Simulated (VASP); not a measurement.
# Y (Fm-3m) in VASP: single point with PBEsol

Aim: the single point of Y with PBEsol.

Everything below comes from runs of VASP 6.6.1. Logs are shortened: lines on timing, memory, paths and dates and some standing lists are left out, and cuts for length are marked.

## (1) The cell of the first run

Symmetry: Fm-3m, No. 225, cubic system. Conventional cell: a = 4.592 Å, b = 4.592 Å, c = 4.592 Å, α = 90.00°, β = 90.00°, γ = 90.00°. Y (site symmetry m-3m) has 12 Y at 3.25 Å within 4.3 Å.

This isn't the form of Y at room conditions, which is hcp.

## (2) Single point, PBEsol (24.20 Å³/atom)

INCAR reads:

```
ALGO = Normal ; EDIFF = 1E-6
ENCUT = 500 ; GGA = PS
GGA_COMPAT = F ; ISIF = 2
ISMEAR = -1 ; LASPH = T
LCHARG = F ; LREAL = F
LWAVE = F ; NBANDS = 12
NELM = 120 ; PREC = Accurate
SIGMA = 0.05
```

KPOINTS reads:

```
k-points
0
Gamma
  14 14 14
```

POSCAR reads:

```
Y
1.0
    0.0000000000      2.2958180281      2.2958180281
    2.2958180281      0.0000000000      2.2958180281
    2.2958180281      2.2958180281      0.0000000000
Y
1
Direct
    0.0000000000      0.0000000000      0.0000000000
```

Potentials or basis: VASP PAW PBE potentials, release 64 (Y_sv).

The run is started by

```console
$ cat potpaw_PBE.64/Y_sv/POTCAR > POTCAR
$ mpirun -np 1 vasp_std > vasp.out
```

OUTCAR:

```text
EDIFF = 1E-6
   ENCUT = 500
   GGA = PS
   ISIF = 2
   ISMEAR = -1
   LASPH = T
   LREAL = F
   NELM = 120
   PREC = Accurate

 ion  position               nearest neighbor table
   1  0.000  0.000  0.000-

  LATTYP: Found a face centered cubic cell.
 ALAT       =     4.5916360562

  Lattice vectors:

 A1 = (   0.0000000000,   2.2958180281,   2.2958180281)
 A2 = (   2.2958180281,   0.0000000000,   2.2958180281)
 A3 = (   2.2958180281,   2.2958180281,   0.0000000000)

Analysis of symmetry for initial positions (statically):
=====================================================================
 Subroutine PRICEL returns:
 Original cell was already a primitive cell.

 Routine SETGRP: Setting up the symmetry group for a
 face centered cubic supercell.

 Subroutine GETGRP returns: Found 48 space group operations
 (whereof 48 operations were pure point group operations)
 out of a pool of 48 trial point group operations.

The static configuration has the point symmetry O_h .

Analysis of symmetry for dynamics (positions and initial velocities):
=====================================================================
 Subroutine PRICEL returns:
 Original cell was already a primitive cell.

 Routine SETGRP: Setting up the symmetry group for a
 face centered cubic supercell.

 Subroutine GETGRP returns: Found 48 space group operations
 (whereof 48 operations were pure point group operations)
 out of a pool of 48 trial point group operations.

The dynamic configuration has the point symmetry O_h .

 Subroutine INISYM returns: Found 48 space group operations
 (whereof 48 operations are pure point group operations),
 and found     1 'primitive' translations

----------------------------------------------------------------------------------------

                                     Primitive cell

  volume of cell :      24.2015

  direct lattice vectors                    reciprocal lattice vectors
     0.000000000  2.295818028  2.295818028    -0.217787296  0.217787296  0.217787296
     2.295818028  0.000000000  2.295818028     0.217787296 -0.217787296  0.217787296
     2.295818028  2.295818028  0.000000000     0.217787296  0.217787296 -0.217787296

  length of vectors
     3.246776992  3.246776992  3.246776992     0.377218662  0.377218662  0.377218662

  position of ions in fractional coordinates (direct lattice)
     0.000000000  0.000000000  0.000000000

  ion indices of the primitive-cell ions
   primitive index   ion index
                 1           1

----------------------------------------------------------------------------------------

 KPOINTS: k-points

Automatic generation of k-mesh.
 Grid dimensions read from file:
 generate k-points for:   14   14   14

 Generating k-lattice:

  Cartesian coordinates                     Fractional coordinates (reciprocal lattice)
    -0.015556235  0.015556235  0.015556235     0.071428571  0.000000000  0.000000000
     0.015556235 -0.015556235  0.015556235     0.000000000  0.071428571  0.000000000
     0.015556235  0.015556235 -0.015556235     0.000000000  0.000000000  0.071428571

  Length of vectors
     0.026944190  0.026944190  0.026944190

  Shift w.r.t. Gamma in fractional coordinates (k-lattice)
     0.000000000  0.000000000  0.000000000

 Subroutine IBZKPT returns following result:
 ===========================================

 Found    104 irreducible k-points:

 Following reciprocal coordinates:
            Coordinates               Weight
  0.000000  0.000000  0.000000      1.000000
  0.071429  0.000000  0.000000      8.000000
  0.142857  0.000000  0.000000      8.000000
  0.214286  0.000000  0.000000      8.000000
  0.285714  0.000000  0.000000      8.000000
  0.357143  0.000000  0.000000      8.000000
[... 16 lines left out ...]
  0.214286  0.142857  0.000000     24.000000
  0.285714  0.142857  0.000000     24.000000
 [... further k-points ...]
   k-points           NKPTS =    104   k-points in BZ     NKDIM =    104   number of bands    NBANDS=     12
   number of dos      NEDOS =    301   number of ions     NIONS =      1
   total plane-waves  NPLWV =  13824
   dimension x,y,z NGX =    24 NGY =   24 NGZ =   24
   dimension x,y,z NGXF=    48 NGYF=   48 NGZF=   48
   ions per type =               1
   NGX,Y,Z   is equivalent  to a cutoff of  12.29, 12.29, 12.29 a.u.
   NGXF,Y,Z  is equivalent  to a cutoff of  24.58, 24.58, 24.58 a.u.
 SYSTEM =  unknown system
   PREC   = accura    normal or accurate (medium, high low for compatibility)
   ISTART =      0    job   : 0-new  1-cont  2-samecut
   ICHARG =      2    charge: 1-file 2-atom 10-const
   ISPIN  =      1    spin polarized calculation?
   LNONCOLLINEAR =      F non collinear calculations
   LSORBIT =      F    spin-orbit coupling
   LASPH  =      T    aspherical Exc in radial PAW
   ENCUT  =  500.0 eV  36.75 Ry    6.06 a.u.   5.92  5.92  5.92*2*pi/ulx,y,z
   NELM   =    120;   NELMIN=  2; NELMDL= -5     # of ELM steps
   EDIFF  = 0.1E-05   stopping-criterion for ELM
   LREAL  =      F    real-space projection
   EDIFFG = 0.1E-04   stopping-criterion for IOM
   NSW    =      0    number of steps for IOM
   IBRION =     -1    ionic relax: 0-MD 1-quasi-New 2-CG
   NFREE  =      0    steps in history (QN), initial steepest desc. (CG)
   ISIF   =      2    stress and relaxation
   ISYM   =      2    0-nonsym 1-usesym 2-fastsym
   POTIM  = 0.5000    time-step for ionic-motion
   TEBEG  =    0.0;   TEEND  =   0.0 temperature during run
   PSTRESS=    0.0 pullay stress
   NELECT =      11.0000    total number of electrons
   NUPDOWN=      -1.0000    fix difference up-down
   EMIN   =  10.00;   EMAX   =-10.00  energy-range for DOS
   EFERMI =   0.00;   METHOD = LEGACY
   ISMEAR =    -1;   SIGMA  =   0.05  broadening in eV -4-tet -1-fermi 0-gaus
   EFERMI_NEDOS =   21; number of points for ismear=-14 and -15
   IALGO  =     38    algorithm
   IMIX   =      4    mixing-type and parameters
     AMIX     =   0.40;   BMIX     =  1.00
     AMIX_MAG =   1.60;   BMIX_MAG =  1.00
  volume/ion in A,a.u.               =      24.20       163.32
  Fermi-wavevector in a.u.,A,eV,Ry     =   1.258708  2.378613 21.556328  1.584345
  Thomas-Fermi vector in A             =   2.392304
   LORBIT       =      0    0 simple, 1 ext, 2 COOP (PROOUT), +10 PAW based schemes
   GGA     = PS    functional components
   LHFCALC =     F    Hartree Fock is set to
   AEXX    =    0.0000 exact exchange contribution
   IVDW    =     0    specifies the selected vdW correction
   LEPSILON=     F    determine dielectric tensor
   LRPA    =     F    only Hartree local field effects (RPA)
 non-spin polarized calculation
  energy-cutoff  :      500.00
  volume of cell :       24.20
 maximum number of plane-waves:       636
   NGX = 11   NGY = 11   NGZ = 11

 number of electron      11.0000000 magnetization

 Free energy of the ion-electron system (eV)
  ---------------------------------------------------
  ext. energy  EPLUGINS =         0.00000000
  ---------------------------------------------------
  free energy    TOTEN  =        -6.55621413 eV

  energy without entropy =       -6.54740043  energy(sigma->0) =       -6.55180728

 E-fermi :   4.5126     XC(G=0): -10.8036

 val. band max:        4.4842450836   @ k =   0.5000   0.2857   0.1429
 cond. band min:       4.5197173108   @ k =  -0.2857   0.5000   0.2143
 fundamental gap:      0.0354722272
 Fermi energy:         4.5126010687

 k-point     1 :       0.0000    0.0000    0.0000
  band No.  band energies     occupation
      1     -37.4694      2.00000
      2     -16.7936      2.00000
      3     -16.7936      2.00000
      4     -16.7936      2.00000
      5      -0.5235      2.00000
      6       6.5974      0.00000
      7       6.5974      0.00000
      8       6.5974      0.00000
      9       9.4562      0.00000
     10       9.4562      0.00000
     11      14.3594      0.00000
     12      18.5901      0.00000

 k-point     2 :       0.0714    0.0000    0.0000
  band No.  band energies     occupation
      1     -37.4585      2.00000
      2     -16.8735      2.00000
      3     -16.8027      2.00000
      4     -16.8027      2.00000
      5      -0.3409      2.00000
      6       6.3965      0.00000
      7       6.6818      0.00000
      8       6.6818      0.00000
      9       9.3427      0.00000
     10       9.3427      0.00000
     11      14.7759      0.00000
     12      17.9122      0.00000

 k-point     3 :       0.1429    0.0000    0.0000
  band No.  band energies     occupation
      1     -37.4278      2.00000
      2     -17.0920      2.00000
      3     -16.8281      2.00000
      4     -16.8281      2.00000
      5       0.1669      2.00000
      6       5.9423      0.00000
      7       6.8746      0.00000
      8       6.8746      0.00000
      9       9.1349      0.00000
     10       9.1349      0.00000
     11      15.6476      0.00000
     12      17.0222      0.00000
[... 286 lines left out ...]
 k-point    23 :       0.2143    0.1429    0.0000
  band No.  band energies     occupation
      1     -37.3806      2.00000
      2     -17.2804      2.00000
      3     -16.9392      2.00000
      4     -16.9281      2.00000
      5       0.9354      2.00000
      6       5.1462      0.00001
      7       7.1277      0.00000
      8       7.4340      0.00000
      9       7.9546      0.00000
     10       9.9461      0.00000
     11      17.1738      0.00000
     12      17.7688      0.00000

 k-point    24 :       0.2857    0.1429    0.0000
  band No.  band energies     occupation
      1     -37.3369      2.00000
      2     -17.5434      2.00000
      3     -16.9851      2.00000
      4     -16.9722      2.00000
      5       1.6216      2.00000
      6       4.8484      0.00242
      7       6.5632      0.00000
      8       7.5217      0.00000
      9       8.6427      0.00000
     10      10.2992      0.00000
     11      16.4452      0.00000
     12      19.0133      0.00000

 [... further k-points ...]

------------------------ aborting loop because EDIFF is reached ----------------------------------------

  FORCE on cell =-STRESS in cart. coord.  units (eV):
  Direction    XX          YY          ZZ          XY          YZ          ZX
  --------------------------------------------------------------------------------------
  -------------------------------------------------------------------------------------
  Total        2.1906896      2.1906896      2.1906896      0.0000000     -0.0000000      0.0000000
  in kB      145.0270610    145.0270610    145.0270610      0.0000000     -0.0000000      0.0000000
  external PRESSURE =     145.0270610 kB  Pullay stress =       0.0000000 kB

 VOLUME and BASIS-vectors are now :
 -----------------------------------------------------------------------------
  energy-cutoff  :      500.00
  volume of cell :       24.20
      direct lattice vectors                 reciprocal lattice vectors
     0.000000000  2.295818028  2.295818028    -0.217787296  0.217787296  0.217787296
     2.295818028  0.000000000  2.295818028     0.217787296 -0.217787296  0.217787296
     2.295818028  2.295818028  0.000000000     0.217787296  0.217787296 -0.217787296

 POSITION                                       TOTAL-FORCE (eV/Angst)
 -----------------------------------------------------------------------------------
      0.00000      0.00000      0.00000         0.000000      0.000000      0.000000
 -----------------------------------------------------------------------------------
    total drift:                                0.000000      0.000000     -0.000000

  FREE ENERGIE OF THE ION-ELECTRON SYSTEM (eV)
  ---------------------------------------------------
  free  energy   TOTEN  =        -6.5562141273 eV

  energy  without entropy=       -6.5474004338  energy(sigma->0) =       -6.55180728
```

Wall time 19 s (1 thread of Intel Xeon 8481C, shared host); peak memory 0.17 GiB.

Results:

| Item | Value |
| --- | --- |
| Free energy | -6.5562 eV |
| Pressure | 14.5 GPa |
| Band gap on the k mesh | zero (an odd number of electrons rules out a gap without spin polarisation) |

Levels at points of the mesh, in eV from the Fermi level:
```csv
k point,band 3,band 4,band 5,band 6,band 7,band 8
"(0.00, 0.00, 0.00)",-21.31,-21.31,-5.04,2.08,2.08,2.08
"(0.50, 0.00, 0.00)",-21.49,-21.49,-2.36,1.82,1.82,1.90
"(0.50, 0.50, 0.00)",-21.81,-21.81,-2.53,-1.53,3.87,7.11
```

Caveat: the cell stands under pressure; the PAW data sets were made with another functional, which shifts forces and pressure a little.

The gap in the log of VASP goes by the Fermi energy; the results here count the filled bands.